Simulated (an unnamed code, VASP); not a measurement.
**One calculation of Ga, two programs**

Contents of INCAR:

```
PREC     = Accurate       # precision mode
ENCUT    = 600            # plane-wave cutoff, eV
EDIFF    = 1E-6           # SCF threshold, eV
ISMEAR   = -1             # smearing method
SIGMA    = 0.05           # smearing width, eV
LREAL    = F              # projectors in reciprocal space
LASPH    = T              # aspherical terms in the spheres
NELM     = 80             # most SCF steps
ALGO     = Normal         # electronic algorithm
ISIF     = 3              # what is computed and relaxed
LWAVE    = F              # write WAVECAR
LCHARG   = F              # write CHGCAR
GGA      = PE             # functional
IBRION   = 2              # ionic algorithm
NSW      = 45             # ionic steps
EDIFFG   = -0.005         # ionic threshold
```

File KPOINTS:

```
regular mesh
0
Gamma
  15 15 15
```

File POSCAR:

```
Ga
1.0
    2.7227086073      0.0000000000      0.0000000000
    0.0000000000      2.7227086073      0.0000000000
    0.0000000000      0.0000000000      2.7227086073
Ga
1
Direct
    0.0000000000      0.0000000000      0.0000000000
```

Input for the unnamed code:

```yaml
crystal:
  lattice:
    - [2.7227086073, 0.0, 0.0]
    - [0.0, 2.7227086073, 0.0]
    - [0.0, 0.0, 2.7227086073]
  atoms:
    - { symbol: Ga, position: [0.0, 0.0, 0.0] }
kpoints:
  mp_grid: { grid: [15, 15, 15] }
scf:
  occupations: { method: fermi_dirac, width: 0.05 }
hamiltonian:
  xc: pbe
  pseudopotentials: { kind: all_electron, lapw: { basis_error: 0.0005 } }
output:
  forces: true
  stress: true
  eigenvalues: true
  populations: true
relax:
  f_tol: 0.005
  max_steps: 25
  cell: {}
```

Alike in both runs: task relaxation of cell and atoms; functional PBE; k mesh 15 × 15 × 15; occupations fermi-dirac, width 0.05 eV; no spin polarisation.

|  | VASP | unnamed code |
| --- | --- | --- |
| version | VASP 6.6.1 | unnamed code |
| potentials or method | VASP PAW PBE potentials, release 64 (Ga_d), cutoff 600 eV | all-electron LAPW, scalar-relativistic |

|  | VASP | unnamed code | unnamed code less VASP |
| --- | --- | --- | --- |
| relaxed volume (Å³/atom) | 20.18 | 20.18 | 0.000 |
| relaxed length of the cell vector where the two differ most in proportion (Å) | 2.723 | 2.723 | 0.0000 |

The unnamed code ran all-electron here, and VASP with PAW potentials.

Noted on VASP's run: the relaxation stopped at its first step, so nothing moved.

Time and hardware:

|  | unnamed code | VASP |
| --- | --- | --- |
| wall time | 16 s | not given |
| run on | 1 thread | 1 core |
| processor | Arm Neoverse V1 | Intel Xeon 8259CL |
| launch command | `dft run input.yaml --threads 1 --pin off --max-ram 3072MiB --backend cpu --events-out ev --progress --plain --runs-dir out` | `mpirun -np 1 vasp_std > vasp.out` |

Each time is that of a single run on a shared host, so it is rough. The unnamed code's time covers its whole relaxation, of 2 steps. The unnamed code was a development build. These times show the scale of the cost.
